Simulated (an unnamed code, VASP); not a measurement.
La4HfO in VASP and in the unnamed code

File INCAR:

```
PREC = Accurate ; ENCUT = 520
EDIFF = 1E-6 ; ISMEAR = 0
SIGMA = 0.1 ; LREAL = False
LASPH = True ; NELM = 60
ALGO = Normal ; ISIF = 2
LWAVE = False ; LCHARG = False
GGA = PE ; NBANDS = 39
```

KPOINTS

```
regular mesh
0
Gamma
  4 4 4
```

File POSCAR:

```
La4HfO
1.0
    0.0000000000      4.2983921400      4.2983921400
    4.2983921400      0.0000000000      4.2983921400
    4.2983921400      4.2983921400      0.0000000000
La Hf O
4 1 1
Direct
    0.6098402500      0.6098402500      0.6098402500
    0.6098402500      0.6098402500      0.1704792400
    0.6098402500      0.1704792400      0.6098402500
    0.1704792400      0.6098402500      0.6098402500
    0.0000000000      0.0000000000      0.0000000000
    0.7500000000      0.7500000000      0.7500000000
```

Input for the unnamed code:

```yaml
crystal:
  lattice:
    - [0.0, 4.29839214, 4.29839214]
    - [4.29839214, 0.0, 4.29839214]
    - [4.29839214, 4.29839214, 0.0]
  atoms:
    - { symbol: La, position: [0.60984025, 0.60984025, 0.60984025] }
    - { symbol: La, position: [0.60984025, 0.60984025, 0.17047924] }
    - { symbol: La, position: [0.60984025, 0.17047924, 0.60984025] }
    - { symbol: La, position: [0.17047924, 0.60984025, 0.60984025] }
    - { symbol: Hf, position: [0.0, 0.0, 0.0] }
    - { symbol: O, position: [0.75, 0.75, 0.75] }
basis:
  ecutwfc: 420
kpoints:
  mp_grid: { grid: [4, 4, 4] }
hamiltonian:
  xc: pbe
scf:
  occupations: { method: gaussian, width: 0.1 }
  lower_state_search: "off"
output:
  forces: true
  stress: true
  eigenvalues: true
```

Alike in both runs: task single point; functional PBE; k mesh 4 × 4 × 4; occupations gaussian, width 0.1 eV; no spin polarisation.

```csv
,VASP,unnamed code
version,VASP 6.6.1,unnamed code
potentials or method,"VASP PAW PBE potentials, release 64 (La, Hf_pv, O)","scalar-relativistic, plane waves, PAW"
plane-wave cutoff (eV),520,420
valence electrons in the cell,60,76
```

|  | VASP | unnamed code | unnamed code less VASP |
| --- | --- | --- | --- |
| gap on the k mesh at the Fermi level (eV) | none | none | - |
| rms of the force components (eV/Å) | 0.618 | 0.607 | -0.0117 |

Atom by atom the forces differ by 0.012 eV/Å (rms over components). A gap of «none» marks a metal or a gap that the smearing closes. VASP's potentials hold 60 valence electrons a cell and the unnamed code's 76, so a difference there can come from the potentials and not from the codes.

Neither program's run includes spin-orbit coupling.

Run times:

|  | VASP | unnamed code |
| --- | --- | --- |
| wall time | not given | 3.5 s |
| run on | 1 core | 1 thread |
| processor | Intel Xeon Platinum 8488C (Sapphire Rapids) | AMD EPYC 9R45 (Zen 5) |
| launch command | `mpirun -np 1 vasp_std > vasp.out` | `dft run input.yaml --threads 1 --pin off --max-ram 2560MiB --backend cpu --events-out ev --progress --plain --runs-dir out` |

Each run was timed once on a shared host, so it is rough. A run may also have computed things that aren't shown. The unnamed code was a development build.
